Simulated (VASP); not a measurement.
**K3Na: single point with LDA**

K3Na:

```
CELL_PARAMETERS angstrom
0.00000 4.80810 4.80810
4.80810 0.00000 4.80810
4.80810 4.80810 0.00000
ATOMIC_POSITIONS crystal
Na 0.00000 0.00000 0.00000
K 0.50000 0.50000 0.50000
K 0.25000 0.25000 0.25000
K 0.75000 0.75000 0.75000
```

```json
{
 "Program": "VASP 6.6.1",
 "Task": "single point",
 "Functional": "LDA",
 "Potentials or basis": "VASP PAW LDA potentials, release 64 (Na_pv, K_sv)",
 "Cutoff": "500 eV",
 "k mesh": "4 × 4 × 4",
 "Occupations": "fermi-dirac, width 0.1 eV",
 "Spin": "no spin polarisation"
}
```

```json
{
 "Pressure": "0.0 GPa",
 "Band gap on the k mesh": "zero (bands 17 and 18 overlap by 1.78 eV)"
}
```

Levels at points of the mesh, in eV from the Fermi level:
```tsv
k point	band 15	band 16	band 17	band 18	band 19	band 20
(0.00, 0.00, 0.00)	-15.34	-2.55	1.45	1.45	1.45	1.93
(0.50, 0.00, 0.00)	-15.34	-1.28	-1.15	1.23	1.23	1.79
(0.50, 0.50, 0.00)	-15.34	-0.89	-0.75	0.38	0.75	0.88
```

It took 36 s on 1 thread of Intel Xeon 8481C, on a shared host, peak memory 0.27 GiB.
